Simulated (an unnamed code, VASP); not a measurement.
# Ag in VASP and in the unnamed code

```
CELL_PARAMETERS angstrom
1.48280 0.85610 7.25236
-1.48280 0.85610 7.25236
0.00000 -1.71219 7.25236
ATOMIC_POSITIONS crystal
Ag 0.22228 0.22228 0.22228
Ag 0.77772 0.77772 0.77772
Ag 0.00000 0.00000 0.00000
```

Alike in both runs: task single point; functional LDA; k mesh 10 × 10 × 10; occupations fermi-dirac, width 0.05 eV; no spin polarisation.

|  | VASP | unnamed code |
| --- | --- | --- |
| version | VASP 6.6.1 | unnamed code |
| potentials or method | VASP PAW LDA potentials, release 64 (Ag) | unnamed-code PAW |
| plane-wave cutoff (eV) | 520 | 420 |
| valence electrons in the cell | 33 | 57 |

The unnamed code gave:

```
gap on the k mesh at the Fermi level (eV)                     : none
pressure (GPa)                                                : -12.7
traceless stress, the component that is largest in VASP (GPa) : -0.36
```

Problem. Estimate VASP's values.

Solution. gap on the k mesh at the Fermi level (eV): none; pressure (GPa): -12.5; traceless stress, the component that is largest in VASP (GPa): -0.36.

LDA's correlation is that of Perdew and Zunger in VASP and of Perdew and Wang (1992) in the unnamed code. A gap of «none» marks a metal or a gap that the smearing closes. VASP's potentials hold 33 valence electrons a cell and the unnamed code's 57, so a difference there can come from the potentials and not from the codes.

How long it took:

|  | VASP | unnamed code |
| --- | --- | --- |
| wall time | not given | 3.9 s |
| run on | 1 core | 2 threads |
| processor | Intel Xeon 6975P-C (Granite Rapids) | AMD EPYC 7R13 (Zen 3) |
| launch command | `mpirun -np 1 vasp_std > vasp.out` | `dft run input.yaml --threads 2 --pin off --max-ram 5632MiB --backend cpu --events-out ev --progress --plain --runs-dir out` |

Each run was timed once on a host shared with other jobs, which can slow it. A run may also have computed things that aren't shown. The unnamed code was a development build.
